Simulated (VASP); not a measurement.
Input of a VASP 6.6.1 run:

Contents of INCAR:

```
ALGO     = Normal         # electronic algorithm
EDIFF    = 1E-6           # SCF threshold, eV
ENCUT    = 600            # plane-wave cutoff, eV
GGA      = PE             # functional
GGA_COMPAT= False        
ISIF     = 2              # what is computed and relaxed
ISMEAR   = 0              # smearing method
LASPH    = True           # aspherical terms in the spheres
LCHARG   = False          # write CHGCAR
LREAL    = False          # projectors in reciprocal space
LWAVE    = False          # write WAVECAR
NBANDS   = 15             # bands
NELM     = 120            # most SCF steps
PREC     = Accurate       # precision mode
SIGMA    = 0.02           # smearing width, eV
```

KPOINTS

```
k-points
0
Gamma
  8 8 8
```

POSCAR

```
BaO
1.0
    0.0000000000      2.7870116211      2.7870116211
    2.7870116211      0.0000000000      2.7870116211
    2.7870116211      2.7870116211      0.0000000000
Ba O
1 1
Direct
    0.0000000000      0.0000000000      0.0000000000
    0.5000000000      0.5000000000      0.5000000000
```

Potentials or basis: VASP PAW PBE potentials, release 64 (Ba_sv, O).

The run is started by

```sh
$ cat potpaw_PBE.64/Ba_sv/POTCAR potpaw_PBE.64/O/POTCAR > POTCAR
$ mpirun -np 1 vasp_std > vasp.out
```

What does it give for the band gap on the k mesh?

2.04 eV.

What does it give for the pressure?

1.5 GPa.

Caveat: spin-orbit coupling is left out, which moves the levels of the heavy elements. A k mesh can miss the band edges.

Run time: the PBE single point behind this (2 atoms in its input) needed 18 s of wall time on one MPI rank of Intel Xeon Platinum 8259CL (Skylake/Cascade Lake). The host was shared with other jobs.
